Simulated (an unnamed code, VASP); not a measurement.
# Two plane-wave programs on Eu

```xyz
1
Lattice="-2.1310 2.1310 2.1310 2.1310 -2.1310 2.1310 2.1310 2.1310 -2.1310" Properties=species:S:1:pos:R:3 pbc="T T T"
Eu    0.0000    0.0000    0.0000
```

Alike in both runs: task single point; functional PBE; k mesh 14 × 14 × 14; occupations gaussian, width 0.05 eV; collinear spin.

|  | VASP | unnamed code |
| --- | --- | --- |
| version | VASP 6.6.1 | unnamed code |
| potentials or method | VASP PAW PBE potentials, release 64 (Eu) | scalar-relativistic, plane waves, PAW |
| plane-wave cutoff (eV) | 520 | 420 |
| valence electrons in the cell | 17 | 17 |

|  | VASP | unnamed code | unnamed code less VASP |
| --- | --- | --- | --- |
| gap on the k mesh at the Fermi level (eV) | none | none | - |
| pressure (GPa) | 1.1 | 1.3 | +0.26 |
| net moment per atom (μB) | 7.21 | 7.21 | +0.006 |
| size of the moment on the site where the two differ most (μB) | 6.65 | 6.97 | +0.325 |

Site moments also hang on the region over which each program counts them. A gap of «none» marks a metal or a gap that the smearing closes. The unnamed code's warnings: given moment on shells.

Spin-orbit coupling is off throughout.

How long it took:

|  | VASP | unnamed code |
| --- | --- | --- |
| wall time | not given | 6.6 s |
| run on | 1 core | 2 threads |
| processor | virtual AMD Turin | Intel Xeon Platinum 8488C (Sapphire Rapids) |
| launch command | `mpirun -np 1 vasp_std > vasp.out` | `dft run input.yaml --threads 2 --pin off --max-ram 5120MiB --backend cpu --events-out ev --progress --plain --runs-dir out` |

Each time is that of a single run on a shared host, so it is rough. A run may also have computed things that aren't shown. The unnamed code was a development build. These times show the scale of the cost.
